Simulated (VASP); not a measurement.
Wanted: the native input for a VASP 6.6.1 run.

- Task: electric field gradients
- Functional: PBEsol
- Potentials or basis: VASP PAW PBE potentials, release 64 (Mo_sv, S)
- Cutoff: 520 eV
- k mesh: 13 × 13 × 13
- Occupations: fermi-dirac, width 0.05 eV
- Spin: no spin polarisation
- Dipole correction: no
- Further INCAR settings: ALGO = Normal; EDIFF = 1e-08; NBANDS = 20

The structure of MoS2 lies in POSCAR:

```
MoS2
1.0
    1.5815003568      0.9130796567      5.9396301000
   -1.5815003568      0.9130796567      5.9396301000
    0.0000000000     -1.8261593134      5.9396301000
Mo S
1 2
Direct
    0.0000000000      0.0000000000      0.0000000000
    0.7484000000      0.7484000000      0.7484000000
    0.5849000000      0.5849000000      0.5849000000
```

This cell differs from its parent crystal: zz strain of -3 %.

The input as run:

INCAR

```
SYSTEM = MoS2
PREC = Accurate
ENCUT = 520
EDIFF = 1E-8
ISMEAR = -1
SIGMA = 0.05
LREAL = .FALSE.
LASPH = .TRUE.
NELM = 100
ALGO = Normal
ISIF = 2
LWAVE = .FALSE.
LCHARG = .FALSE.
GGA = PS
LEFG = .TRUE.
NBANDS = 20
```

KPOINTS

```
regular mesh
0
G
  13 13 13
  0 0 0
```

Potentials or basis: VASP PAW PBE potentials, release 64 (Mo_sv, S).

The run is started by

```sh
$ cat potpaw_PBE.64/Mo_sv/POTCAR potpaw_PBE.64/S/POTCAR > POTCAR
$ mpirun -np 1 vasp_std > vasp.out
```

It gave:

- Pressure: 10.0 GPa
- Largest force: 2.031 eV/Å
- Band gap on the k mesh: 0.32 eV (least direct gap 1.74 eV)
- Largest electric field gradient by atom: Mo -105.8; S -69.0, -67.1 V/Å²

Caveat: the cell differs from its parent crystal (zz strain of -3 %); the stress differs along the axes, from 5 to 19 GPa; without QUAD_EFG the Cq values of the log hold for a quadrupole moment of 1 mb, not for the nuclei; the PAW data sets were made with another functional, which shifts forces and pressure a little.

Run time: 9 min on 1 thread of AMD EPYC 9R45 (Zen 5), on a shared host, peak memory 0.43 GiB.
